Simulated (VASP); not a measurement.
# BaTiO3 (Pm-3m) in VASP: single point with PBE

Aim: the single point of BaTiO3 with PBE.

All numbers are computed with VASP 6.6.1; they aren't measurements. Logs are shortened: lines on timing, memory, paths and dates and some standing lists are left out, and cuts for length are marked.

### Step 1. The cell of the first run

It takes space group Pm-3m (No. 221, cubic). Conventional cell: a = 4.019 Å, b = 4.019 Å, c = 4.019 Å, α = 90.00°, β = 90.00°, γ = 90.00°. Ba (site symmetry m-3m) has 12 O at 2.84 Å and 8 Ti at 3.48 Å within 3.7 Å. Within 2.7 Å of Ti (site symmetry m-3m) lie 6 O at 2.01 Å. Within 2.7 Å of O (site symmetry 4/mmm) lie 2 Ti at 2.01 Å.

### Step 2. Single point, PBE

INCAR reads:

```
  PREC = Accurate
  ENCUT = 600
  EDIFF = 1E-6
  ISMEAR = 0
  SIGMA = 0.02
  LREAL = False
  LASPH = True
  NELM = 120
  ALGO = Normal
  ISIF = 2
  LWAVE = False
  LCHARG = True
  GGA = PE
  LELF = True
  LVHAR = True
  NBANDS = 28
  GGA_COMPAT = False
```

KPOINTS reads:

```
regular mesh
0
Gamma
  8 8 8
```

POSCAR reads:

```
BaTiO3
1.0
    4.0192509962      0.0000000000      0.0000000000
    0.0000000000      4.0192509962      0.0000000000
    0.0000000000      0.0000000000      4.0192509962
Ba Ti O
1 1 3
Direct
    0.0000000000      0.0000000000      0.0000000000
    0.5000000000      0.5000000000      0.5000000000
    0.5000000000      0.5000000000      0.0000000000
    0.5000000000      0.0000000000      0.5000000000
    0.0000000000      0.5000000000      0.5000000000
```

Potentials or basis: VASP PAW PBE potentials, release 64 (Ba_sv, Ti_sv, O).

On the command line:

```sh
$ cat potpaw_PBE.64/Ba_sv/POTCAR potpaw_PBE.64/Ti_sv/POTCAR potpaw_PBE.64/O/POTCAR > POTCAR
$ mpirun -np 1 vasp_std > vasp.out
```

OUTCAR:

```text
PREC = Accurate
   ENCUT = 600
   EDIFF = 1E-6
   ISMEAR = 0
   LREAL = False
   LASPH = True
   NELM = 120
   ISIF = 2
   GGA = PE

 ion  position               nearest neighbor table
   1  0.000  0.000  0.000-   3 2.84   4 2.84   5 2.84   4 2.84   5 2.84   3 2.84   5 2.84   5 2.84
                             3 2.84   4 2.84   4 2.84   3 2.84   2 3.48   2 3.48   2 3.48   2 3.48
   2  0.500  0.500  0.500-   3 2.01   4 2.01   5 2.01   3 2.01   4 2.01   5 2.01   1 3.48   1 3.48
                             1 3.48   1 3.48   1 3.48   1 3.48   1 3.48   1 3.48
   3  0.500  0.500  0.000-   2 2.01   2 2.01   1 2.84   1 2.84   1 2.84   1 2.84
   4  0.500  0.000  0.500-   2 2.01   2 2.01   1 2.84   1 2.84   1 2.84   1 2.84
   5  0.000  0.500  0.500-   2 2.01   2 2.01   1 2.84   1 2.84   1 2.84   1 2.84

  LATTYP: Found a simple cubic cell.
 ALAT       =     4.0192509962

  Lattice vectors:

 A1 = (   4.0192509962,   0.0000000000,   0.0000000000)
 A2 = (   0.0000000000,   4.0192509962,   0.0000000000)
 A3 = (   0.0000000000,   0.0000000000,   4.0192509962)

Analysis of symmetry for initial positions (statically):
=====================================================================
 Subroutine PRICEL returns:
 Original cell was already a primitive cell.

 Routine SETGRP: Setting up the symmetry group for a
 simple cubic supercell.

 Subroutine GETGRP returns: Found 48 space group operations
 (whereof 48 operations were pure point group operations)
 out of a pool of 48 trial point group operations.

The static configuration has the point symmetry O_h .

Analysis of symmetry for dynamics (positions and initial velocities):
=====================================================================
 Subroutine PRICEL returns:
 Original cell was already a primitive cell.

 Routine SETGRP: Setting up the symmetry group for a
 simple cubic supercell.

 Subroutine GETGRP returns: Found 48 space group operations
 (whereof 48 operations were pure point group operations)
 out of a pool of 48 trial point group operations.

The dynamic configuration has the point symmetry O_h .

 Subroutine INISYM returns: Found 48 space group operations
 (whereof 48 operations are pure point group operations),
 and found     1 'primitive' translations

----------------------------------------------------------------------------------------

                                     Primitive cell

  volume of cell :      64.9285

  direct lattice vectors                    reciprocal lattice vectors
     4.019250996  0.000000000  0.000000000     0.248802576  0.000000000  0.000000000
     0.000000000  4.019250996  0.000000000     0.000000000  0.248802576  0.000000000
     0.000000000  0.000000000  4.019250996     0.000000000  0.000000000  0.248802576

  length of vectors
     4.019250996  4.019250996  4.019250996     0.248802576  0.248802576  0.248802576

  position of ions in fractional coordinates (direct lattice)
     0.000000000  0.000000000  0.000000000
     0.500000000  0.500000000  0.500000000
     0.500000000  0.500000000  0.000000000
     0.500000000  0.000000000  0.500000000
     0.000000000  0.500000000  0.500000000

  ion indices of the primitive-cell ions
   primitive index   ion index
                 1           1
                 2           2
                 3           3
                 4           4
                 5           5

----------------------------------------------------------------------------------------

 KPOINTS: regular mesh

Automatic generation of k-mesh.
 Grid dimensions read from file:
 generate k-points for:    8    8    8

 Generating k-lattice:

  Cartesian coordinates                     Fractional coordinates (reciprocal lattice)
     0.031100322  0.000000000  0.000000000     0.125000000  0.000000000  0.000000000
     0.000000000  0.031100322  0.000000000     0.000000000  0.125000000  0.000000000
     0.000000000  0.000000000  0.031100322     0.000000000  0.000000000  0.125000000

  Length of vectors
     0.031100322  0.031100322  0.031100322

  Shift w.r.t. Gamma in fractional coordinates (k-lattice)
     0.000000000  0.000000000  0.000000000

 Subroutine IBZKPT returns following result:
 ===========================================

 Found     35 irreducible k-points:

 Following reciprocal coordinates:
            Coordinates               Weight
  0.000000  0.000000  0.000000      1.000000
  0.125000  0.000000  0.000000      6.000000
  0.250000  0.000000  0.000000      6.000000
  0.375000  0.000000  0.000000      6.000000
  0.500000  0.000000  0.000000      3.000000
  0.125000  0.125000  0.000000     12.000000
[... 16 lines left out ...]
  0.375000  0.375000  0.125000     24.000000
  0.500000  0.375000  0.125000     24.000000
 [... further k-points ...]
   k-points           NKPTS =     35   k-points in BZ     NKDIM =     35   number of bands    NBANDS=     28
   number of dos      NEDOS =    301   number of ions     NIONS =      5
   total plane-waves  NPLWV =  32768
   dimension x,y,z NGX =    32 NGY =   32 NGZ =   32
   dimension x,y,z NGXF=    64 NGYF=   64 NGZF=   64
   ions per type =               1   1   3
   NGX,Y,Z   is equivalent  to a cutoff of  13.24, 13.24, 13.24 a.u.
   NGXF,Y,Z  is equivalent  to a cutoff of  26.47, 26.47, 26.47 a.u.
 SYSTEM =  unknown system
   PREC   = accura    normal or accurate (medium, high low for compatibility)
   ISTART =      0    job   : 0-new  1-cont  2-samecut
   ICHARG =      2    charge: 1-file 2-atom 10-const
   ISPIN  =      1    spin polarized calculation?
   LNONCOLLINEAR =      F non collinear calculations
   LSORBIT =      F    spin-orbit coupling
   LASPH  =      T    aspherical Exc in radial PAW
   ENCUT  =  600.0 eV  44.10 Ry    6.64 a.u.   8.03  8.03  8.03*2*pi/ulx,y,z
   NELM   =    120;   NELMIN=  2; NELMDL= -5     # of ELM steps
   EDIFF  = 0.1E-05   stopping-criterion for ELM
   LREAL  =      F    real-space projection
[... 7 lines left out ...]
   TEBEG  =    0.0;   TEEND  =   0.0 temperature during run
   PSTRESS=    0.0 pullay stress
   NELECT =      40.0000    total number of electrons
   NUPDOWN=      -1.0000    fix difference up-down
   EMIN   =  10.00;   EMAX   =-10.00  energy-range for DOS
   EFERMI =   0.00;   METHOD = LEGACY
   ISMEAR =     0;   SIGMA  =   0.02  broadening in eV -4-tet -1-fermi 0-gaus
   EFERMI_NEDOS =   21; number of points for ismear=-14 and -15
   IALGO  =     38    algorithm
   IMIX   =      4    mixing-type and parameters
     AMIX     =   0.40;   BMIX     =  1.00
     AMIX_MAG =   1.60;   BMIX_MAG =  1.00
  volume/ion in A,a.u.               =      12.99        87.63
  Fermi-wavevector in a.u.,A,eV,Ry     =   1.392995  2.632380 26.401239  1.940436
  Thomas-Fermi vector in A             =   2.516684
   LORBIT       =      0    0 simple, 1 ext, 2 COOP (PROOUT), +10 PAW based schemes
   GGA     = PE    functional components
   LHFCALC =     F    Hartree Fock is set to
   AEXX    =    0.0000 exact exchange contribution
   IVDW    =     0    specifies the selected vdW correction
   LEPSILON=     F    determine dielectric tensor
   LRPA    =     F    only Hartree local field effects (RPA)
 non-spin polarized calculation
 Gauss-broadening in eV      SIGMA  =   0.02
  energy-cutoff  :      600.00
  volume of cell :       64.93
 maximum number of plane-waves:      2216
   NGX = 17   NGY = 17   NGZ = 17

 number of electron      40.0000005 magnetization

 Free energy of the ion-electron system (eV)
  ---------------------------------------------------
  ext. energy  EPLUGINS =         0.00000000
  ---------------------------------------------------
  free energy    TOTEN  =       -39.98840206 eV

  energy without entropy =      -39.98840206  energy(sigma->0) =      -39.98840206

 E-fermi :   3.9817     XC(G=0): -11.1939

 val. band max:        3.7361807094   @ k =   0.5000   0.5000   0.5000
 cond. band min:       5.4566959028   @ k =   0.0000   0.0000   0.0000
 fundamental gap:      1.7205151933
 Fermi energy:         3.9816950774

 k-point     1 :       0.0000    0.0000    0.0000
  band No.  band energies     occupation
      1     -52.9540      2.00000
      2     -29.1586      2.00000
      3     -29.1586      2.00000
      4     -29.1586      2.00000
      5     -21.1054      2.00000
      6     -13.1282      2.00000
[... 20 lines left out ...]
     27       8.7740      0.00000
     28      10.9850      0.00000

 k-point     2 :       0.1250    0.0000    0.0000
  band No.  band energies     occupation
      1     -52.9539      2.00000
      2     -29.1658      2.00000
      3     -29.1583      2.00000
      4     -29.1583      2.00000
      5     -21.0894      2.00000
      6     -13.1337      2.00000
[... 20 lines left out ...]
     27       9.0773      0.00000
     28      11.3575      0.00000

 k-point     3 :       0.2500    0.0000    0.0000
  band No.  band energies     occupation
      1     -52.9535      2.00000
      2     -29.1832      2.00000
      3     -29.1577      2.00000
      4     -29.1577      2.00000
      5     -21.0503      2.00000
      6     -13.1905      2.00000
[... 20 lines left out ...]
     27       9.8752      0.00000
     28      12.0477      0.00000

 k-point     4 :       0.3750    0.0000    0.0000
  band No.  band energies     occupation
      1     -52.9532      2.00000
      2     -29.2004      2.00000
      3     -29.1570      2.00000
      4     -29.1570      2.00000
      5     -21.0105      2.00000
      6     -13.2872      2.00000
[... 578 lines left out ...]
     27      12.0195      0.00000
     28      12.1722      0.00000

 k-point    23 :       0.3750    0.3750    0.1250
  band No.  band energies     occupation
      1     -52.9523      2.00000
      2     -29.1978      2.00000
      3     -29.1974      2.00000
      4     -29.1625      2.00000
      5     -20.9341      2.00000
      6     -12.8528      2.00000
[... 20 lines left out ...]
     27      11.9236      0.00000
     28      12.5434      0.00000

 k-point    24 :       0.5000    0.3750    0.1250
  band No.  band energies     occupation
      1     -52.9522      2.00000
      2     -29.2045      2.00000
      3     -29.1972      2.00000
      4     -29.1622      2.00000
      5     -20.9227      2.00000
      6     -12.7975      2.00000
[... 20 lines left out ...]
     27      11.8676      0.00000
     28      12.6616      0.00000

 [... further k-points ...]

------------------------ aborting loop because EDIFF is reached ----------------------------------------

  FORCE on cell =-STRESS in cart. coord.  units (eV):
  Direction    XX          YY          ZZ          XY          YZ          ZX
  --------------------------------------------------------------------------------------
  -------------------------------------------------------------------------------------
  Total        0.6285361      0.6285361      0.6285361      0.0000000      0.0000000     -0.0000000
  in kB       15.5097735     15.5097735     15.5097735      0.0000000      0.0000000     -0.0000000
  external PRESSURE =      15.5097735 kB  Pullay stress =       0.0000000 kB

 VOLUME and BASIS-vectors are now :
 -----------------------------------------------------------------------------
  energy-cutoff  :      600.00
  volume of cell :       64.93
      direct lattice vectors                 reciprocal lattice vectors
     4.019250996  0.000000000  0.000000000     0.248802576  0.000000000  0.000000000
     0.000000000  4.019250996  0.000000000     0.000000000  0.248802576  0.000000000
     0.000000000  0.000000000  4.019250996     0.000000000  0.000000000  0.248802576

 POSITION                                       TOTAL-FORCE (eV/Angst)
 -----------------------------------------------------------------------------------
      0.00000      0.00000      0.00000         0.000000      0.000000      0.000000
      2.00963      2.00963      2.00963         0.000000      0.000000      0.000000
      2.00963      2.00963      0.00000         0.000000      0.000000      0.000000
      2.00963      0.00000      2.00963         0.000000      0.000000      0.000000
      0.00000      2.00963      2.00963         0.000000      0.000000      0.000000
 -----------------------------------------------------------------------------------
    total drift:                                0.000000     -0.000000     -0.000000

  FREE ENERGIE OF THE ION-ELECTRON SYSTEM (eV)
  ---------------------------------------------------
  free  energy   TOTEN  =       -39.9884020588 eV

  energy  without entropy=      -39.9884020588  energy(sigma->0) =      -39.98840206
```

It took 76 s on 1 thread of Intel Xeon 8481C, shared host; peak memory 0.23 GiB.

Results:

```yaml
Free_energy: -39.9884 eV
Pressure: 1.6 GPa
Band_gap_on_the_k_mesh: 1.72 eV (least direct gap 1.88 eV)
```

Levels at points of the mesh, in eV from the valence-band top:
```
           k point  band 16  band 17  band 18  band 19  band 20  band 21  band 22  band 23  band 24  band 25
(0.00, 0.00, 0.00)    -1.07    -1.07    -0.16    -0.16    -0.16     1.72     1.72     1.72     3.82     3.82
(0.50, 0.00, 0.00)    -1.88    -1.81    -1.81    -0.72    -0.72     1.87     3.42     3.42     3.82     5.80
(0.50, 0.50, 0.00)    -2.65    -1.72    -0.88    -0.88    -0.09     3.43     3.43     3.84     4.65     7.53
(0.50, 0.50, 0.50)    -2.41    -2.41     0.00     0.00     0.00     4.08     4.08     4.08     6.67     6.67
```

Caveat: spin-orbit coupling is left out, which moves the levels of the heavy elements. A k mesh can miss the band edges.
